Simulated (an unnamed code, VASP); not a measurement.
## One calculation of PtWC3, two programs

```
CELL_PARAMETERS angstrom
3.93009 0.00000 0.00000
0.00000 3.93009 0.00000
0.00000 0.00000 3.93009
ATOMIC_POSITIONS crystal
Pt 0.50000 0.50000 0.50000
W 0.00000 0.00000 0.00000
C 0.00000 0.50000 0.50000
C 0.50000 0.00000 0.50000
C 0.50000 0.50000 0.00000
```

Change from the starting cell: species swapped into the RbMgF3 type (Pm-3m, No. 221).

Alike in both runs: functional PBE; k mesh 10 × 10 × 10; occupations gaussian, width 0.1 eV; no spin polarisation.

The unnamed code relaxed the structure, and its values are those at the end. VASP's run is a single point on that final structure, the one shown.

```csv
,VASP,unnamed code
version,VASP 6.6.1,unnamed code
potentials or method,"VASP PAW PBE potentials, release 64 (Pt, W_sv, C)","scalar-relativistic, plane waves, PAW"
plane-wave cutoff (eV),520,420
valence electrons in the cell,36,44
```

```csv
,VASP,unnamed code,unnamed code less VASP
gap on the k mesh at the Fermi level (eV),none,none,-
pressure (GPa),0.1,0.0,-0.05
```

A gap of «none» marks a metal or a gap that the smearing closes. VASP's potentials hold 36 valence electrons a cell and the unnamed code's 44, so a difference there can come from the potentials and not from the codes.

Neither program's run includes spin-orbit coupling.

Time and hardware:

- unnamed code: 42 s of wall time on 1 thread of an Arm Neoverse N1, started by `dft run input.yaml --threads 1 --pin off --max-ram 2048MiB --backend cpu --events-out ev --progress --plain --runs-dir out`.

Each run was timed once on a host shared with other jobs, which can slow it. The unnamed code's time covers its whole relaxation, of 4 steps. The unnamed code was a development build.
